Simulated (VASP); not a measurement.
# Tm3F in VASP: notebook

The runs below take Tm3F through relaxation of cell and atoms, single point, with PBE.

Everything below comes from runs of VASP 6.6.1. Logs are shortened: lines on timing, memory, paths and dates and some standing lists are left out, and cuts for length are marked.

## (1) The cell of the first run

Symmetry: P4/mmm, No. 123, tetragonal system. The conventional cell has a = 3.332 Å, b = 3.332 Å, c = 8.615 Å, α = 90.00°, β = 90.00°, γ = 90.00°. Tm (site symmetry 4/mmm) has 12 Tm at 3.33 to 3.39 Å and 2 F at 4.31 Å within 4.4 Å. Within 4.0 Å of Tm (site symmetry 4mm) lie 4 F at 3.01 Å and 9 Tm at 3.33 to 3.74 Å. Within 4.0 Å of F (site symmetry 4/mmm) lie 8 Tm at 3.01 Å and 4 F at 3.33 Å.

The cell was generated, and may not be a known phase.

## (2) Relaxation of cell and atoms, PBE

INCAR

```
SYSTEM = Tm3F
PREC = Accurate
ENCUT = 600
EDIFF = 1E-7
ISMEAR = 0
SIGMA = 0.1
LREAL = .FALSE.
LASPH = .TRUE.
NELM = 200
ALGO = Normal
ISIF = 3
LWAVE = .FALSE.
LCHARG = .FALSE.
GGA = PE
IBRION = 2
NSW = 100
EDIFFG = -0.01
GGA_COMPAT = .FALSE.
NELMIN = 4
LMAXMIX = 6
```

KPOINTS

```
Automatic mesh
0
G
  14 14 6
  0 0 0
```

POSCAR

```
Tm3F
1.0
    3.3315292700      0.0000000000      0.0000000000
    0.0000000000      3.3315292700      0.0000000000
    0.0000000000      0.0000000000      8.6153614862
Tm F
3 1
Direct
    0.0000000000      0.0000000000      0.5000000000
    0.5000000000      0.5000000000      0.7828551130
    0.5000000000      0.5000000000      0.2171448870
    0.0000000000      0.0000000000      0.0000000000
```

Potentials or basis: VASP PAW PBE potentials, release 64 (Tm_3, F), 4f in core.

Launch:

```sh
> cat potpaw_PBE.64/Tm_3/POTCAR potpaw_PBE.64/F/POTCAR > POTCAR
> mpirun -np 1 vasp_std > vasp.out
```

OUTCAR:

```text
SYSTEM = Tm3F
   PREC = Accurate
   ENCUT = 600
   EDIFF = 1E-7
   ISMEAR = 0
   LREAL = .FALSE.
   LASPH = .TRUE.
   NELM = 200
   ISIF = 3
   GGA = PE
   IBRION = 2
   NSW = 100
   EDIFFG = -0.01
   NELMIN = 4

 ion  position               nearest neighbor table
   1  0.000  0.000  0.500-   2 3.39   3 3.39   2 3.39   3 3.39   2 3.39   3 3.39   2 3.39   3 3.39

   2  0.500  0.500  0.783-   1 3.39   1 3.39   1 3.39   1 3.39   3 3.74
   3  0.500  0.500  0.217-   1 3.39   1 3.39   1 3.39   1 3.39   2 3.74
   4  0.000  0.000  0.000-

  LATTYP: Found a simple tetragonal cell.
 ALAT       =     3.3315292700
 C/A-ratio  =     2.5860080425

  Lattice vectors:

 A1 = (   3.3315292700,   0.0000000000,   0.0000000000)
 A2 = (   0.0000000000,   3.3315292700,   0.0000000000)
 A3 = (   0.0000000000,   0.0000000000,   8.6153614862)

Analysis of symmetry for initial positions (statically):
=====================================================================
 Subroutine PRICEL returns:
 Original cell was already a primitive cell.

 Routine SETGRP: Setting up the symmetry group for a
 simple tetragonal supercell.

 Subroutine GETGRP returns: Found 16 space group operations
 (whereof 16 operations were pure point group operations)
 out of a pool of 16 trial point group operations.

The static configuration has the point symmetry D_4h.

Analysis of symmetry for dynamics (positions and initial velocities):
=====================================================================
 Subroutine PRICEL returns:
 Original cell was already a primitive cell.

 Routine SETGRP: Setting up the symmetry group for a
 simple tetragonal supercell.

 Subroutine GETGRP returns: Found 16 space group operations
 (whereof 16 operations were pure point group operations)
 out of a pool of 16 trial point group operations.

The dynamic configuration has the point symmetry D_4h.

 Subroutine INISYM returns: Found 16 space group operations
 (whereof 16 operations are pure point group operations),
 and found     1 'primitive' translations

----------------------------------------------------------------------------------------

                                     Primitive cell

  volume of cell :      95.6226

  direct lattice vectors                    reciprocal lattice vectors
     3.331529270  0.000000000  0.000000000     0.300162454  0.000000000  0.000000000
     0.000000000  3.331529270  0.000000000     0.000000000  0.300162454  0.000000000
     0.000000000  0.000000000  8.615361486     0.000000000  0.000000000  0.116071740

  length of vectors
     3.331529270  3.331529270  8.615361486     0.300162454  0.300162454  0.116071740

  position of ions in fractional coordinates (direct lattice)
     0.000000000  0.000000000  0.500000000
     0.500000000  0.500000000  0.782855113
     0.500000000  0.500000000  0.217144887
     0.000000000  0.000000000  0.000000000

  ion indices of the primitive-cell ions
   primitive index   ion index
                 1           1
                 2           2
                 3           3
                 4           4

----------------------------------------------------------------------------------------

 KPOINTS: Automatic mesh

Automatic generation of k-mesh.
 Grid dimensions read from file:
 generate k-points for:   14   14    6

 Generating k-lattice:

  Cartesian coordinates                     Fractional coordinates (reciprocal lattice)
     0.021440175  0.000000000  0.000000000     0.071428571  0.000000000  0.000000000
     0.000000000  0.021440175  0.000000000     0.000000000  0.071428571  0.000000000
     0.000000000  0.000000000  0.019345290     0.000000000  0.000000000  0.166666667

  Length of vectors
     0.021440175  0.021440175  0.019345290

  Shift w.r.t. Gamma in fractional coordinates (k-lattice)
     0.000000000  0.000000000  0.000000000

 Subroutine IBZKPT returns following result:
 ===========================================

 Found    144 irreducible k-points:

 Following reciprocal coordinates:
            Coordinates               Weight
  0.000000  0.000000  0.000000      1.000000
  0.071429  0.000000  0.000000      4.000000
  0.142857  0.000000  0.000000      4.000000
  0.214286  0.000000  0.000000      4.000000
  0.285714  0.000000  0.000000      4.000000
  0.357143  0.000000  0.000000      4.000000
[... 16 lines left out ...]
  0.285714  0.214286  0.000000      8.000000
  0.357143  0.214286  0.000000      8.000000
 [... further k-points ...]
   k-points           NKPTS =    144   k-points in BZ     NKDIM =    144   number of bands    NBANDS=     21
   number of dos      NEDOS =    301   number of ions     NIONS =      4
   total plane-waves  NPLWV =  54880
   dimension x,y,z NGX =    28 NGY =   28 NGZ =   70
   dimension x,y,z NGXF=    56 NGYF=   56 NGZF=  140
   ions per type =               3   1
   NGX,Y,Z   is equivalent  to a cutoff of  13.97, 13.97, 13.51 a.u.
   NGXF,Y,Z  is equivalent  to a cutoff of  27.94, 27.94, 27.02 a.u.
 SYSTEM =  Tm3F
   PREC   = accura    normal or accurate (medium, high low for compatibility)
   ISTART =      0    job   : 0-new  1-cont  2-samecut
   ICHARG =      2    charge: 1-file 2-atom 10-const
   ISPIN  =      1    spin polarized calculation?
   LNONCOLLINEAR =      F non collinear calculations
   LSORBIT =      F    spin-orbit coupling
   LASPH  =      T    aspherical Exc in radial PAW
   ENCUT  =  600.0 eV  44.10 Ry    6.64 a.u.   6.65  6.65 17.21*2*pi/ulx,y,z
   NELM   =    200;   NELMIN=  4; NELMDL= -5     # of ELM steps
   EDIFF  = 0.1E-06   stopping-criterion for ELM
   LREAL  =      F    real-space projection
   EDIFFG = -.1E-01   stopping-criterion for IOM
   NSW    =    100    number of steps for IOM
   IBRION =      2    ionic relax: 0-MD 1-quasi-New 2-CG
   NFREE  =      1    steps in history (QN), initial steepest desc. (CG)
   ISIF   =      3    stress and relaxation
   ISYM   =      2    0-nonsym 1-usesym 2-fastsym
   POTIM  = 0.5000    time-step for ionic-motion
   TEBEG  =    0.0;   TEEND  =   0.0 temperature during run
   PSTRESS=    0.0 pullay stress
   NELECT =      34.0000    total number of electrons
   NUPDOWN=      -1.0000    fix difference up-down
   EMIN   =  10.00;   EMAX   =-10.00  energy-range for DOS
   EFERMI =   0.00;   METHOD = LEGACY
   ISMEAR =     0;   SIGMA  =   0.10  broadening in eV -4-tet -1-fermi 0-gaus
   EFERMI_NEDOS =   21; number of points for ismear=-14 and -15
   IALGO  =     38    algorithm
   IMIX   =      4    mixing-type and parameters
     AMIX     =   0.40;   BMIX     =  1.00
     AMIX_MAG =   1.60;   BMIX_MAG =  1.00
  volume/ion in A,a.u.               =      23.91       161.32
  Fermi-wavevector in a.u.,A,eV,Ry     =   1.159794  2.191693 18.301499  1.345122
  Thomas-Fermi vector in A             =   2.296383
   LORBIT       =      0    0 simple, 1 ext, 2 COOP (PROOUT), +10 PAW based schemes
   GGA     = PE    functional components
   LHFCALC =     F    Hartree Fock is set to
   AEXX    =    0.0000 exact exchange contribution
   IVDW    =     0    specifies the selected vdW correction
   LEPSILON=     F    determine dielectric tensor
   LRPA    =     F    only Hartree local field effects (RPA)
 conjugate gradient relaxation of ions
 non-spin polarized calculation
 Gauss-broadening in eV      SIGMA  =   0.10
  energy-cutoff  :      600.00
  volume of cell :       95.62
 maximum number of plane-waves:      3227
 NGX is ok and might be reduce to    28

--------------------------------------- Ionic step        1  -------------------------------------------

 number of electron      33.9999995 magnetization

 Free energy of the ion-electron system (eV)
  ---------------------------------------------------
  ext. energy  EPLUGINS =         0.00000000
  ---------------------------------------------------
  free energy    TOTEN  =       -18.41879969 eV

  energy without entropy =      -18.39485647  energy(sigma->0) =      -18.40682808

------------------------ aborting loop because EDIFF is reached ----------------------------------------

  FORCE on cell =-STRESS in cart. coord.  units (eV):
  Direction    XX          YY          ZZ          XY          YZ          ZX
  --------------------------------------------------------------------------------------
  -------------------------------------------------------------------------------------
  Total       -0.0044179     -0.0044179      0.5417535      0.0000000     -0.0000000      0.0000000
  in kB       -0.0740230     -0.0740230      9.0771931      0.0000000     -0.0000000      0.0000000
  external PRESSURE =       2.9763824 kB  Pullay stress =       0.0000000 kB
[... 175 lines left out ...]
  energy  without entropy=      -18.4013035721  energy(sigma->0) =      -18.41366063

--------------------------------------- Ionic step        6  -------------------------------------------

 number of electron      34.0000004 magnetization

 E-fermi :   3.4590     XC(G=0):  -9.9982

 val. band max:        3.4571394507   @ k =   0.1429   0.0714   0.1667
 cond. band min:       3.4593524735   @ k =   0.3571   0.1429   0.5000
 fundamental gap:      0.0022130228
 Fermi energy:         3.4590339163

 k-point     1 :       0.0000    0.0000    0.0000
  band No.  band energies     occupation
      1     -22.7288      2.00000
      2     -22.6169      2.00000
      3     -22.2698      2.00000
      4     -22.2698      2.00000
      5     -22.2580      2.00000
      6     -22.2580      2.00000
[... 550 lines left out ...]
      5     -22.4259      2.00000
      6     -22.4091      2.00000
[... 13 lines left out ...]
     20       4.6287      0.00000
     21       5.3414      0.00000

 [... further k-points ...]

------------------------ aborting loop because EDIFF is reached ----------------------------------------

  FORCE on cell =-STRESS in cart. coord.  units (eV):
  Direction    XX          YY          ZZ          XY          YZ          ZX
  --------------------------------------------------------------------------------------
  -------------------------------------------------------------------------------------
  Total        0.0613751      0.0613751     -0.0662458      0.0000000      0.0000000      0.0000000
  in kB        1.0278452      1.0278452     -1.1094157      0.0000000      0.0000000      0.0000000
  external PRESSURE =       0.3154249 kB  Pullay stress =       0.0000000 kB
[... 61 lines left out ...]
  energy  without entropy=      -18.4011788822  energy(sigma->0) =      -18.41404953

--------------------------------------- Ionic step        8  -------------------------------------------

 number of electron      34.0000002 magnetization

 Free energy of the ion-electron system (eV)
  ---------------------------------------------------
  ext. energy  EPLUGINS =         0.00000000
  ---------------------------------------------------
  free energy    TOTEN  =       -18.42700325 eV

  energy without entropy =      -18.40146411  energy(sigma->0) =      -18.41423368

 E-fermi :   3.4634     XC(G=0): -10.0054

 val. band max:        3.4627612352   @ k =   0.1429   0.0714   0.1667
 cond. band min:       3.4651895450   @ k =   0.4286   0.2857   0.3333
 fundamental gap:      0.0024283098
 Fermi energy:         3.4633880715

 k-point     1 :       0.0000    0.0000    0.0000
  band No.  band energies     occupation
      1     -22.7257      2.00000
      2     -22.6028      2.00000
      3     -22.2701      2.00000
      4     -22.2701      2.00000
      5     -22.2576      2.00000
      6     -22.2576      2.00000
[... 550 lines left out ...]
      5     -22.4248      2.00000
      6     -22.4069      2.00000
[... 13 lines left out ...]
     20       4.6525      0.00000
     21       5.3558      0.00000

 [... further k-points ...]

------------------------ aborting loop because EDIFF is reached ----------------------------------------

  FORCE on cell =-STRESS in cart. coord.  units (eV):
  Direction    XX          YY          ZZ          XY          YZ          ZX
  --------------------------------------------------------------------------------------
  -------------------------------------------------------------------------------------
  Total        0.0085635      0.0085635      0.0078494      0.0000000     -0.0000000      0.0000000
  in kB        0.1435028      0.1435028      0.1315362      0.0000000     -0.0000000      0.0000000
  external PRESSURE =       0.1395139 kB  Pullay stress =       0.0000000 kB
[... 19 lines left out ...]
  FREE ENERGIE OF THE ION-ELECTRON SYSTEM (eV)
  ---------------------------------------------------
  free  energy   TOTEN  =       -18.4270032486 eV

  energy  without entropy=      -18.4014641128  energy(sigma->0) =      -18.41423368

 reached required accuracy - stopping structural energy minimisation
```

Wall time 13 min (1 thread of Intel Xeon 6975P-C (Granite Rapids), shared host); peak memory 0.46 GiB.

Results:

* Free energy: -18.4270 eV
* Relaxed volume: 23.90 Å³/atom
* Relaxed cell: a = 3.320 Å, b = 3.320 Å, c = 8.675 Å, α = 90.00°, β = 90.00°, γ = 90.00°
* Space group after relaxing (to 0.1 Å): P4/mmm (No. 123)
* Energy gained by relaxing: 2.1 meV/atom
* Ionic steps: 8
* Pressure after relaxing: 0.0 GPa
* Band gap on the k mesh: zero (bands 17 and 18 overlap by 0.87 eV)

Step by step:
| step | energy change (eV) | largest force (eV/Å) | pressure (GPa) | volume (Å³) |
| --- | --- | --- | --- | --- |
| 1 | 0.0000 | 0.1611 | 0.30 | 95.62 |
| 2 | -0.0043 | 0.1083 | -0.07 | 96.24 |
| 3 | -0.0053 | 0.0703 | -0.33 | 96.69 |
| 4 | -0.0069 | 0.0540 | -0.11 | 96.12 |
| 5 | -0.0072 | 0.0420 | 0.05 | 95.70 |
| 6 | -0.0077 | 0.0287 | 0.03 | 95.67 |
| 7 | -0.0081 | 0.0121 | 0.00 | 95.58 |
| 8 | -0.0082 | 0.0001 | 0.01 | 95.61 |

Final structure:
```xyz
4
Lattice="3.3198 0.0000 0.0000 0.0000 3.3198 0.0000 0.0000 0.0000 8.6752" Properties=species:S:1:pos:R:3 pbc="T T T"
Tm    0.0000    0.0000    4.3376
Tm    1.6599    1.6599    6.8309
Tm    1.6599    1.6599    1.8443
F     0.0000    0.0000    0.0000
```

Levels at points of the mesh, in eV from the Fermi level:
```tsv
k point	band 14	band 15	band 16	band 17	band 18	band 19	band 20	band 21
(0.00, 0.00, 0.00)	-5.28	-2.47	-2.36	-0.91	-0.21	-0.06	1.09	1.92
(0.50, 0.00, 0.00)	-2.31	-1.99	-1.30	0.31	0.32	1.01	1.12	1.31
(0.50, 0.50, 0.00)	-1.80	-1.66	-0.57	-0.57	-0.20	0.82	0.82	1.91
(0.00, 0.00, 0.50)	-4.61	-3.80	-1.73	-0.79	-0.43	-0.12	1.22	2.31
(0.50, 0.00, 0.50)	-2.25	-1.81	-1.47	-0.08	0.65	0.75	1.29	1.44
(0.50, 0.50, 0.50)	-1.56	-1.03	-0.96	-0.56	-0.56	0.73	0.85	0.85
```

Caveat: spin-orbit coupling is left out, which moves the levels of the heavy elements; the 4f electrons are frozen in the core, so they carry no moment and show no levels; the run has no spin polarisation. Spin polarisation is off, so any magnetic state and its effect on volume and gap are missing.

(Part 1 of 2 ends here.)
